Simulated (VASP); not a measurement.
# W (Im-3m) in VASP: notebook

The runs below take W through single point, with PBEsol.

All numbers are computed with VASP 6.6.1; they aren't measurements. Logs are shortened: lines on timing, memory, paths and dates and some standing lists are left out, and cuts for length are marked.

## (1) The cell of the first run

The structure is cubic, space group Im-3m (No. 229). Conventional cell: a = 3.165 Å, b = 3.165 Å, c = 3.165 Å, α = 90.00°, β = 90.00°, γ = 90.00°. W (site symmetry m-3m) has 14 W at 2.74 to 3.16 Å within 3.6 Å.

## (2) Single point, PBEsol

Input file INCAR:

```
SYSTEM = W
ALGO = Normal
EDIFF = 1E-6
ENCUT = 500
GGA = PS
GGA_COMPAT = .False.
ISIF = 2
ISMEAR = 0
LASPH = .True.
LCHARG = .False.
LREAL = .False.
LWAVE = .False.
NBANDS = 13
NELM = 120
PREC = Accurate
SIGMA = 0.1
```

Input file KPOINTS:

```
k-points
0
Gamma
  8 8 8
  0 0 0
```

Input file POSCAR:

```
W
1.0
   -1.5824000000      1.5824000000      1.5824000000
    1.5824000000     -1.5824000000      1.5824000000
    1.5824000000      1.5824000000     -1.5824000000
W
1
Direct
    0.0000000000      0.0000000000      0.0000000000
```

Potentials or basis: VASP PAW PBE potentials, release 64 (W_sv).

Command:

```
$ cat potpaw_PBE.64/W_sv/POTCAR > POTCAR
$ mpirun -np 1 vasp_std > vasp.out
```

OUTCAR:

```text
SYSTEM = W
   EDIFF = 1E-6
   ENCUT = 500
   GGA = PS
   ISIF = 2
   ISMEAR = 0
   LASPH = .True.
   LREAL = .False.
   NELM = 120
   PREC = Accurate

 ion  position               nearest neighbor table
   1  0.000  0.000  0.000-

  LATTYP: Found a body centered cubic cell.
 ALAT       =     3.1648000000

  Lattice vectors:

 A1 = (  -1.5824000000,   1.5824000000,   1.5824000000)
 A2 = (   1.5824000000,  -1.5824000000,   1.5824000000)
 A3 = (   1.5824000000,   1.5824000000,  -1.5824000000)

Analysis of symmetry for initial positions (statically):
=====================================================================
 Subroutine PRICEL returns:
 Original cell was already a primitive cell.

 Routine SETGRP: Setting up the symmetry group for a
 body centered cubic supercell.

 Subroutine GETGRP returns: Found 48 space group operations
 (whereof 48 operations were pure point group operations)
 out of a pool of 48 trial point group operations.

The static configuration has the point symmetry O_h .

Analysis of symmetry for dynamics (positions and initial velocities):
=====================================================================
 Subroutine PRICEL returns:
 Original cell was already a primitive cell.

 Routine SETGRP: Setting up the symmetry group for a
 body centered cubic supercell.

 Subroutine GETGRP returns: Found 48 space group operations
 (whereof 48 operations were pure point group operations)
 out of a pool of 48 trial point group operations.

The dynamic configuration has the point symmetry O_h .

 Subroutine INISYM returns: Found 48 space group operations
 (whereof 48 operations are pure point group operations),
 and found     1 'primitive' translations

----------------------------------------------------------------------------------------

                                     Primitive cell

  volume of cell :      15.8493

  direct lattice vectors                    reciprocal lattice vectors
    -1.582400000  1.582400000  1.582400000     0.000000000  0.315975733  0.315975733
     1.582400000 -1.582400000  1.582400000     0.315975733  0.000000000  0.315975733
     1.582400000  1.582400000 -1.582400000     0.315975733  0.315975733  0.000000000

  length of vectors
     2.740797198  2.740797198  2.740797198     0.446857167  0.446857167  0.446857167

  position of ions in fractional coordinates (direct lattice)
[... 83 lines left out ...]
   ISIF   =      2    stress and relaxation
   ISYM   =      2    0-nonsym 1-usesym 2-fastsym
   POTIM  = 0.5000    time-step for ionic-motion
   TEBEG  =    0.0;   TEEND  =   0.0 temperature during run
   PSTRESS=    0.0 pullay stress
   NELECT =      14.0000    total number of electrons
   NUPDOWN=      -1.0000    fix difference up-down
   EMIN   =  10.00;   EMAX   =-10.00  energy-range for DOS
   EFERMI =   0.00;   METHOD = LEGACY
   ISMEAR =     0;   SIGMA  =   0.10  broadening in eV -4-tet -1-fermi 0-gaus
   EFERMI_NEDOS =   21; number of points for ismear=-14 and -15
   IALGO  =     38    algorithm
   IMIX   =      4    mixing-type and parameters
     AMIX     =   0.40;   BMIX     =  1.00
     AMIX_MAG =   1.60;   BMIX_MAG =  1.00
  volume/ion in A,a.u.               =      15.85       106.96
  Fermi-wavevector in a.u.,A,eV,Ry     =   1.570777  2.968338 33.570210  2.467341
  Thomas-Fermi vector in A             =   2.672460
   LORBIT       =      0    0 simple, 1 ext, 2 COOP (PROOUT), +10 PAW based schemes
   GGA     = PS    functional components
   LHFCALC =     F    Hartree Fock is set to
   AEXX    =    0.0000 exact exchange contribution
   IVDW    =     0    specifies the selected vdW correction
   LEPSILON=     F    determine dielectric tensor
   LRPA    =     F    only Hartree local field effects (RPA)
 non-spin polarized calculation
 Gauss-broadening in eV      SIGMA  =   0.10
  energy-cutoff  :      500.00
  volume of cell :       15.85
 maximum number of plane-waves:       420
   NGX =  9   NGY =  9   NGZ =  9

 number of electron      14.0000004 magnetization

 Free energy of the ion-electron system (eV)
  ---------------------------------------------------
  ext. energy  EPLUGINS =         0.00000000
  ---------------------------------------------------
  free energy    TOTEN  =       -13.80409342 eV

  energy without entropy =      -13.80409151  energy(sigma->0) =      -13.80409246

 E-fermi :  11.0509     XC(G=0): -13.7618

 val. band max:       10.7699442465   @ k =   0.1250   0.0000   0.0000
 cond. band min:      11.3329370446   @ k =  -0.2500   0.2500   0.1250
 fundamental gap:      0.5629927981
 Fermi energy:        11.0508717846

 k-point     1 :       0.0000    0.0000    0.0000
  band No.  band energies     occupation
      1     -62.8677      2.00000
      2     -26.4254      2.00000
      3     -26.4254      2.00000
      4     -26.4254      2.00000
      5       1.6235      2.00000
      6      10.0453      2.00000
      7      10.0453      2.00000
      8      10.0453      2.00000
      9      13.5121      0.00000
     10      13.5121      0.00000
     11      25.8192      0.00000
     12      25.8192      0.00000
     13      25.8192      0.00000
[... 354 lines left out ...]
  band No.  band energies     occupation
      1     -62.7003      2.00000
      2     -27.3929      2.00000
      3     -27.0300      2.00000
      4     -26.9096      2.00000
      5       6.7189      2.00000
      6       7.4379      2.00000
      7      10.7509      1.99998
      8      11.5436      0.00000
      9      15.0170      0.00000
     10      15.6554      0.00000
     11      24.9815      0.00000
     12      27.4979      0.00000
     13      28.6310      0.00000

 [... further k-points ...]

------------------------ aborting loop because EDIFF is reached ----------------------------------------

  FORCE on cell =-STRESS in cart. coord.  units (eV):
  Direction    XX          YY          ZZ          XY          YZ          ZX
  --------------------------------------------------------------------------------------
  -------------------------------------------------------------------------------------
  Total       -0.2141098     -0.2141098     -0.2141098     -0.0000000     -0.0000000      0.0000000
  in kB      -21.6440391    -21.6440391    -21.6440391     -0.0000000     -0.0000000      0.0000000
  external PRESSURE =     -21.6440391 kB  Pullay stress =       0.0000000 kB

 VOLUME and BASIS-vectors are now :
 -----------------------------------------------------------------------------
  energy-cutoff  :      500.00
  volume of cell :       15.85
      direct lattice vectors                 reciprocal lattice vectors
    -1.582400000  1.582400000  1.582400000     0.000000000  0.315975733  0.315975733
     1.582400000 -1.582400000  1.582400000     0.315975733  0.000000000  0.315975733
     1.582400000  1.582400000 -1.582400000     0.315975733  0.315975733  0.000000000

 POSITION                                       TOTAL-FORCE (eV/Angst)
 -----------------------------------------------------------------------------------
      0.00000      0.00000      0.00000        -0.000000     -0.000000     -0.000000
 -----------------------------------------------------------------------------------
    total drift:                                0.000000     -0.000000      0.000000

  FREE ENERGIE OF THE ION-ELECTRON SYSTEM (eV)
  ---------------------------------------------------
  free  energy   TOTEN  =       -13.8040934180 eV

  energy  without entropy=      -13.8040915063  energy(sigma->0) =      -13.80409246
```

Run time: 8.4 s. Hardware: 1 thread of Intel Xeon 8481C, shared host; peak memory 0.12 GiB.

Results:

```yaml
Free_energy: -13.8041 eV
Pressure: -2.2 GPa
Band_gap_on_the_k_mesh: zero (bands 7 and 8 overlap by 6.41 eV)
```

Levels at points of the mesh, in eV from the Fermi level:
```csv
k point,band 3,band 4,band 5,band 6,band 7,band 8,band 9,band 10,band 11,band 12
"(0.00, 0.00, 0.00)",-37.48,-37.48,-9.43,-1.01,-1.01,-1.01,2.46,2.46,14.77,14.77
"(0.50, 0.00, 0.00)",-37.90,-37.48,-6.06,-3.35,0.92,2.36,3.34,6.40,11.30,11.73
"(0.50, 0.50, 0.50)",-38.38,-38.38,-5.63,-5.63,5.41,5.41,5.41,8.48,8.48,8.48
```

Caveat: the PAW data sets were made with another functional, which shifts forces and pressure a little; spin-orbit coupling is left out, which moves the levels of the heavy elements.

## (3) Single point, PBEsol

This run uses another cell than the first one, of 15.69 Å³/atom.

Input file INCAR:

```
ALGO = Normal ; EDIFF = 1E-6
ENCUT = 500 ; GGA = PS
GGA_COMPAT = False ; ISIF = 2
ISMEAR = 0 ; LASPH = True
LCHARG = True ; LELF = True
LREAL = False ; LVHAR = True
LWAVE = False ; NBANDS = 13
NELM = 120 ; PREC = Accurate
SIGMA = 0.1
```

Input file KPOINTS:

```
k-points
0
Gamma
  18 18 18
```

Input file POSCAR:

```
W
1.0
   -1.5771736384      1.5771736384      1.5771736384
    1.5771736384     -1.5771736384      1.5771736384
    1.5771736384      1.5771736384     -1.5771736384
W
1
Direct
    0.0000000000      0.0000000000      0.0000000000
```

Potentials or basis: VASP PAW PBE potentials, release 64 (W_sv).

Command:

```
$ cat potpaw_PBE.64/W_sv/POTCAR > POTCAR
$ mpirun -np 1 vasp_std > vasp.out
```

Run time: 40 s. Hardware: 1 thread of Intel Xeon 8481C, shared host; peak memory 0.15 GiB.

It converged, with:

```
Free energy            : -13.8015 eV
Pressure               : 0.6 GPa
Band gap on the k mesh : zero (bands 7 and 8 overlap by 6.50 eV)
```

Levels at points of the mesh, in eV from the Fermi level:
```tsv
k point	band 5	band 6	band 7	band 8	band 9	band 10
(0.00, 0.00, 0.00)	-9.70	-1.24	-1.24	-1.24	2.27	2.27
(0.50, 0.00, 0.00)	-6.35	-3.61	0.74	2.17	3.16	6.27
(0.50, 0.50, 0.50)	-5.93	-5.93	5.26	5.26	5.26	8.34
```

Caveat: the PAW data sets were made with another functional, which shifts forces and pressure a little; spin-orbit coupling is left out, which moves the levels of the heavy elements.

The gap in the log of VASP goes by the Fermi energy; the results here count the filled bands.